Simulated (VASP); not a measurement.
# Ge (P6/mmm) in VASP: relaxation of cell and atoms with PBEsol

Aim: the relaxation of cell and atoms of Ge with PBEsol.

All numbers are computed with VASP 6.6.1; they aren't measurements. Logs are shortened: lines on timing, memory, paths and dates and some standing lists are left out, and cuts for length are marked.

## 1. The cell of the first run

It takes space group P6/mmm (No. 191, hexagonal). The conventional cell has a = 4.753 Å, b = 4.753 Å, c = 2.812 Å, α = 90.00°, β = 90.00°, γ = 120.00°. Ge (site symmetry 6/mmm) has 14 Ge at 2.81 to 3.08 Å within 3.7 Å. Within 3.6 Å of Ge (site symmetry -6m2) lie 11 Ge at 2.74 to 3.08 Å.

## 2. Relaxation of cell and atoms, PBEsol

INCAR reads:

```
SYSTEM = Ge
PREC = Accurate
ENCUT = 600
EDIFF = 1E-6
ISMEAR = 0
SIGMA = 0.1
LREAL = .False.
LASPH = .True.
NELM = 80
ALGO = Fast
ISIF = 3
LWAVE = .False.
LCHARG = .False.
GGA = PS
IBRION = 2
NSW = 80
EDIFFG = -0.01
```

KPOINTS reads:

```
Automatic mesh
0
Gamma
  12 12 14
  0 0 0
```

POSCAR reads:

```
Ge
1.0
    4.7530904739      0.0000000000      0.0000000000
   -2.3765452369      4.1162970969      0.0000000000
    0.0000000000      0.0000000000      2.8124009862
Ge
3
Direct
    0.0000000000      0.0000000000      0.0000000000
    0.3333333333      0.6666666667      0.5000000000
    0.6666666667      0.3333333333      0.5000000000
```

Potentials or basis: VASP PAW PBE potentials, release 64 (Ge_d).

Started as:

```bash
$ cat potpaw_PBE.64/Ge_d/POTCAR > POTCAR
$ mpirun -np 1 vasp_std > vasp.out
```

OUTCAR:

```text
SYSTEM = Ge
   PREC = Accurate
   ENCUT = 600
   EDIFF = 1E-6
   ISMEAR = 0
   LREAL = .False.
   LASPH = .True.
   NELM = 80
   ISIF = 3
   GGA = PS
   IBRION = 2
   NSW = 80
   EDIFFG = -0.01

 ion  position               nearest neighbor table
   1  0.000  0.000  0.000-
   2  0.333  0.667  0.500-   3 2.74   3 2.74   3 2.74
   3  0.667  0.333  0.500-   2 2.74   2 2.74   2 2.74

  LATTYP: Found a hexagonal cell.
 ALAT       =     4.7530904739
 C/A-ratio  =     0.5916994431

  Lattice vectors:

 A1 = (   4.7530904739,   0.0000000000,   0.0000000000)
 A2 = (  -2.3765452369,   4.1162970969,   0.0000000000)
 A3 = (   0.0000000000,   0.0000000000,   2.8124009862)

Analysis of symmetry for initial positions (statically):
=====================================================================
 Subroutine PRICEL returns:
 Original cell was already a primitive cell.

 Routine SETGRP: Setting up the symmetry group for a
 hexagonal supercell.

 Subroutine GETGRP returns: Found 24 space group operations
 (whereof 24 operations were pure point group operations)
 out of a pool of 24 trial point group operations.

The static configuration has the point symmetry D_6h.

Analysis of symmetry for dynamics (positions and initial velocities):
=====================================================================
 Subroutine PRICEL returns:
 Original cell was already a primitive cell.

 Routine SETGRP: Setting up the symmetry group for a
 hexagonal supercell.

 Subroutine GETGRP returns: Found 24 space group operations
 (whereof 24 operations were pure point group operations)
 out of a pool of 24 trial point group operations.

The dynamic configuration has the point symmetry D_6h.

 Subroutine INISYM returns: Found 24 space group operations
 (whereof 24 operations are pure point group operations),
 and found     1 'primitive' translations

----------------------------------------------------------------------------------------

                                     Primitive cell

  volume of cell :      55.0250

  direct lattice vectors                    reciprocal lattice vectors
     4.753090474  0.000000000  0.000000000     0.210389431  0.121468395  0.000000000
    -2.376545237  4.116297097  0.000000000     0.000000000  0.242936789  0.000000000
     0.000000000  0.000000000  2.812400986     0.000000000  0.000000000  0.355568073

  length of vectors
     4.753090474  4.753090474  2.812400986     0.242936789  0.242936789  0.355568073

  position of ions in fractional coordinates (direct lattice)
     0.000000000  0.000000000  0.000000000
     0.333333333  0.666666667  0.500000000
     0.666666667  0.333333333  0.500000000

  ion indices of the primitive-cell ions
   primitive index   ion index
                 1           1
                 2           2
                 3           3

----------------------------------------------------------------------------------------

 KPOINTS: Automatic mesh

Automatic generation of k-mesh.
 Grid dimensions read from file:
 generate k-points for:   12   12   14

 Generating k-lattice:

  Cartesian coordinates                     Fractional coordinates (reciprocal lattice)
     0.017532453  0.010122366  0.000000000     0.083333333 -0.000000000  0.000000000
     0.000000000  0.020244732  0.000000000     0.000000000  0.083333333  0.000000000
     0.000000000  0.000000000  0.025397720     0.000000000  0.000000000  0.071428571

  Length of vectors
     0.020244732  0.020244732  0.025397720

  Shift w.r.t. Gamma in fractional coordinates (k-lattice)
     0.000000000  0.000000000  0.000000000

 Subroutine IBZKPT returns following result:
 ===========================================

 Found    152 irreducible k-points:

 Following reciprocal coordinates:
            Coordinates               Weight
  0.000000  0.000000  0.000000      1.000000
  0.083333  0.000000  0.000000      6.000000
  0.166667 -0.000000  0.000000      6.000000
  0.250000 -0.000000  0.000000      6.000000
  0.333333 -0.000000  0.000000      6.000000
  0.416667 -0.000000  0.000000      6.000000
[... 16 lines left out ...]
  0.250000 -0.000000  0.071429     12.000000
  0.333333 -0.000000  0.071429     12.000000
 [... further k-points ...]
   k-points           NKPTS =    152   k-points in BZ     NKDIM =    152   number of bands    NBANDS=     25
   number of dos      NEDOS =    301   number of ions     NIONS =      3
   total plane-waves  NPLWV =  38400
   dimension x,y,z NGX =    40 NGY =   40 NGZ =   24
   dimension x,y,z NGXF=    80 NGYF=   80 NGZF=   48
   ions per type =               3
   NGX,Y,Z   is equivalent  to a cutoff of  13.99, 13.99, 14.19 a.u.
   NGXF,Y,Z  is equivalent  to a cutoff of  27.98, 27.98, 28.37 a.u.
 SYSTEM =  Ge
   PREC   = accura    normal or accurate (medium, high low for compatibility)
   ISTART =      0    job   : 0-new  1-cont  2-samecut
   ICHARG =      2    charge: 1-file 2-atom 10-const
   ISPIN  =      1    spin polarized calculation?
   LNONCOLLINEAR =      F non collinear calculations
   LSORBIT =      F    spin-orbit coupling
   LASPH  =      T    aspherical Exc in radial PAW
   ENCUT  =  600.0 eV  44.10 Ry    6.64 a.u.   9.49  9.49  5.62*2*pi/ulx,y,z
   NELM   =     80;   NELMIN=  2; NELMDL= -5     # of ELM steps
   EDIFF  = 0.1E-05   stopping-criterion for ELM
   LREAL  =      F    real-space projection
   EDIFFG = -.1E-01   stopping-criterion for IOM
   NSW    =     80    number of steps for IOM
   IBRION =      2    ionic relax: 0-MD 1-quasi-New 2-CG
   NFREE  =      1    steps in history (QN), initial steepest desc. (CG)
   ISIF   =      3    stress and relaxation
   ISYM   =      2    0-nonsym 1-usesym 2-fastsym
   POTIM  = 0.5000    time-step for ionic-motion
   TEBEG  =    0.0;   TEEND  =   0.0 temperature during run
   PSTRESS=    0.0 pullay stress
   NELECT =      42.0000    total number of electrons
   NUPDOWN=      -1.0000    fix difference up-down
   EMIN   =  10.00;   EMAX   =-10.00  energy-range for DOS
   EFERMI =   0.00;   METHOD = LEGACY
   ISMEAR =     0;   SIGMA  =   0.10  broadening in eV -4-tet -1-fermi 0-gaus
   EFERMI_NEDOS =   21; number of points for ismear=-14 and -15
   IALGO  =     68    algorithm
   IMIX   =      4    mixing-type and parameters
     AMIX     =   0.40;   BMIX     =  1.00
     AMIX_MAG =   1.60;   BMIX_MAG =  1.00
  volume/ion in A,a.u.               =      18.34       123.78
  Fermi-wavevector in a.u.,A,eV,Ry     =   1.496137  2.827288 30.455618  2.238425
  Thomas-Fermi vector in A             =   2.608192
   LORBIT       =      0    0 simple, 1 ext, 2 COOP (PROOUT), +10 PAW based schemes
   GGA     = PS    functional components
   LHFCALC =     F    Hartree Fock is set to
   AEXX    =    0.0000 exact exchange contribution
   IVDW    =     0    specifies the selected vdW correction
   LEPSILON=     F    determine dielectric tensor
   LRPA    =     F    only Hartree local field effects (RPA)
 conjugate gradient relaxation of ions
 non-spin polarized calculation
 RMM-DIIS sequential band-by-band and
 Gauss-broadening in eV      SIGMA  =   0.10
  energy-cutoff  :      600.00
  volume of cell :       55.02
 maximum number of plane-waves:      1859
 NGX is ok and might be reduce to    40
   NGX = 19   NGY = 19   NGZ = 11

--------------------------------------- Ionic step        1  -------------------------------------------

 number of electron      41.9999995 magnetization

 Free energy of the ion-electron system (eV)
  ---------------------------------------------------
  ext. energy  EPLUGINS =         0.00000000
  ---------------------------------------------------
  free energy    TOTEN  =       -13.99441833 eV

  energy without entropy =      -13.98526775  energy(sigma->0) =      -13.98984304

------------------------ aborting loop because EDIFF is reached ----------------------------------------

  FORCE on cell =-STRESS in cart. coord.  units (eV):
  Direction    XX          YY          ZZ          XY          YZ          ZX
  --------------------------------------------------------------------------------------
  -------------------------------------------------------------------------------------
  Total       -0.1075171     -0.1075171      0.3900442     -0.0000000     -0.0000000     -0.0000000
  in kB       -3.1306042     -3.1306042     11.3570185     -0.0000000     -0.0000000     -0.0000000
  external PRESSURE =       1.6986034 kB  Pullay stress =       0.0000000 kB
[... 92 lines left out ...]
  FREE ENERGIE OF THE ION-ELECTRON SYSTEM (eV)
  ---------------------------------------------------
  free  energy   TOTEN  =       -13.9951167411 eV

  energy  without entropy=      -13.9889765559  energy(sigma->0) =      -13.99204665

[... ionic steps 4 to 8 ...]

--------------------------------------- Ionic step        9  -------------------------------------------

 number of electron      41.9999987 magnetization

------------------------ aborting loop because EDIFF is reached ----------------------------------------

  FORCE on cell =-STRESS in cart. coord.  units (eV):
  Direction    XX          YY          ZZ          XY          YZ          ZX
  --------------------------------------------------------------------------------------
  -------------------------------------------------------------------------------------
  Total       -0.0079300     -0.0079300     -0.0441543     -0.0000000     -0.0000000     -0.0000000
  in kB       -0.2310708     -0.2310708     -1.2866029     -0.0000000     -0.0000000     -0.0000000
  external PRESSURE =      -0.5829148 kB  Pullay stress =       0.0000000 kB
[... 59 lines left out ...]
  energy  without entropy=      -13.9928460185  energy(sigma->0) =      -13.99582320

--------------------------------------- Ionic step       11  -------------------------------------------

 number of electron      41.9999987 magnetization

 Free energy of the ion-electron system (eV)
  ---------------------------------------------------
  ext. energy  EPLUGINS =         0.00000000
  ---------------------------------------------------
  free energy    TOTEN  =       -13.99880123 eV

  energy without entropy =      -13.99285017  energy(sigma->0) =      -13.99582570

 E-fermi :   6.9888     XC(G=0): -11.5789

 val. band max:        6.9879232788   @ k =   0.2500   0.1667   0.5000
 cond. band min:       7.0008392873   @ k =   0.1667   0.0833   0.3571
 fundamental gap:      0.0129160084
 Fermi energy:         6.9887845548

 k-point     1 :       0.0000    0.0000    0.0000
  band No.  band energies     occupation
      1     -17.8686      2.00000
      2     -17.8177      2.00000
      3     -17.8177      2.00000
      4     -17.7748      2.00000
      5     -17.7748      2.00000
      6     -17.7058      2.00000
[... 661 lines left out ...]
     24      11.5273      0.00000
     25      13.1070      0.00000

 [... further k-points ...]

------------------------ aborting loop because EDIFF is reached ----------------------------------------

  FORCE on cell =-STRESS in cart. coord.  units (eV):
  Direction    XX          YY          ZZ          XY          YZ          ZX
  --------------------------------------------------------------------------------------
  -------------------------------------------------------------------------------------
  Total        0.0166969      0.0166969     -0.0043638      0.0000000     -0.0000000     -0.0000000
  in kB        0.4866350      0.4866350     -0.1271838      0.0000000     -0.0000000     -0.0000000
  external PRESSURE =       0.2820287 kB  Pullay stress =       0.0000000 kB
[... 18 lines left out ...]
  FREE ENERGIE OF THE ION-ELECTRON SYSTEM (eV)
  ---------------------------------------------------
  free  energy   TOTEN  =       -13.9988012268 eV

  energy  without entropy=      -13.9928501659  energy(sigma->0) =      -13.99582570

 reached required accuracy - stopping structural energy minimisation
```

Run time: 40 min. Hardware: 1 thread of Oxide Virtual Turin-like, shared host; peak memory 0.3 GiB.

What came out:

```yaml
Free_energy: -13.9988 eV
Relaxed_volume: 18.32 Å³/atom
Relaxed_cell: a = 4.721 Å, b = 4.721 Å, c = 2.849 Å, α = 90.00°, β = 90.00°, γ = 120.00°
Space_group_after_relaxing_to_0.05_Å: P6/mmm (No. 191)
Energy_gained_by_relaxing: 1.5 meV/atom
Ionic_steps: 11
Pressure_after_relaxing: 0.0 GPa
Band_gap_on_the_k_mesh: zero (band 21 reaches 9.24 eV, above the bottom of band 22 at 3.80 eV)
```

The path:
```
step  energy change (eV)  largest force (eV/Å)  pressure (GPa)  volume (Å³)
   1              0.0000                0.0000            0.17        55.02
   2             -0.0024                0.0000           -0.21        55.18
   3             -0.0007                0.0000           -0.73        55.62
   4             -0.0037                0.0000           -0.47        55.34
   5             -0.0037                0.0000           -0.45        55.37
   6             -0.0040                0.0000            0.14        54.93
   7             -0.0043                0.0000           -0.18        55.11
   8             -0.0044                0.0000            0.13        54.94
   9             -0.0044                0.0000           -0.06        54.98
  10             -0.0044                0.0000            0.08        54.97
  11             -0.0044                0.0000            0.03        54.97
```

Final structure:
```
Ge
1.0
     4.72051    0.00000    0.00000
    -2.36026    4.08808    0.00000
     0.00000    0.00000    2.84861
Ge
3
Direct
  0.00000 0.00000 0.00000
  0.33333 0.66667 0.50000
  0.66667 0.33333 0.50000
```

Levels at points of the mesh, in eV from the Fermi level:
| k point | band 18 | band 19 | band 20 | band 21 | band 22 | band 23 | band 24 | band 25 |
| --- | --- | --- | --- | --- | --- | --- | --- | --- |
| (0.00, 0.00, 0.00) | -6.07 | -3.34 | -3.34 | -3.19 | -3.19 | 3.98 | 7.89 | 9.39 |
| (0.50, 0.00, 0.00) | -7.63 | -5.60 | 1.38 | 1.57 | 3.10 | 3.50 | 5.02 | 6.10 |
| (0.00, 0.00, 0.50) | -2.47 | -1.47 | -1.15 | -0.67 | -0.67 | -0.44 | 0.93 | 0.93 |
| (0.50, 0.00, 0.50) | -6.80 | -5.03 | -3.02 | -2.02 | -1.92 | 0.03 | 4.36 | 5.04 |

Caveat: the PAW data sets were made with another functional, which shifts forces and pressure a little.
